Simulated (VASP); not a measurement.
The system is C.

```
C
1.0
     2.46400    0.00000    0.00000
    -1.23200    2.13389    0.00000
     0.00000    0.00000    6.71100
C
4
Cartesian
  0.0000 0.0000 1.6778
  0.0000 0.0000 5.0333
  0.0000 1.4226 1.6778
  1.2320 0.7113 5.0333
```

| Item | Value |
| --- | --- |
| Program | VASP 6.6.1 |
| Task | relaxation of cell and atoms |
| Functional | PBE |
| Potentials or basis | VASP PAW PBE potentials, release 64 (C) |
| Cutoff | 600 eV |
| k mesh | 8 × 8 × 3 |
| Occupations | fermi-dirac, width 0.05 eV |
| Spin | no spin polarisation |

At the start: pressure 1.8 GPa; volume 8.82 Å³/atom.

Question: How do energy, volume and symmetry change on relaxing?

Answer: Over 11 steps the energy falls by 11.3 meV/atom and the volume is 10.36 Å³/atom (+17.5 %); space group P6_3/mmc (No. 194, to 0.1 Å) before and after.

The path:
```
step  energy change (eV)  largest force (eV/Å)  pressure (GPa)  volume (Å³)
   1              0.0000                0.0000            1.75        35.29
   2             -0.0043                0.0000           -0.70        35.78
   3             -0.0046                0.0000           -1.61        35.97
   4             -0.0064                0.0000           -1.57        36.07
   5             -0.0112                0.0000           -1.42        36.34
   6             -0.0196                0.0000           -1.11        36.89
   7             -0.0318                0.0000           -0.47        37.99
   8             -0.0433                0.0000            0.80        40.18
   9             -0.0442                0.0000            1.23        40.98
  10             -0.0424                0.0000           -2.14        42.25
  11             -0.0451                0.0000           -0.05        41.45
```

Final structure:
```xyz
4
Lattice="2.4674 0.0000 0.0000 -1.2337 2.1368 0.0000 0.0000 0.0000 7.8616" Properties=species:S:1:pos:R:3 pbc="T T T"
C     0.0000    0.0000    1.9654
C     0.0000    0.0000    5.8962
C     0.0000    1.4246    1.9654
C     1.2337    0.7123    5.8962
```

Caveat: the volume moved by over 15 % at a fixed basis, so the end points are rough; this functional lacks dispersion, which binds layers or chains, so the pressure and a relaxed spacing across them are unreliable.

The PBE cell relaxation behind this (4 atoms in its input) took 85 s of wall time on one MPI rank of Intel Xeon 8481C. Launch command: `mpirun -np 1 vasp_std > vasp.out`. The host was shared with other jobs.
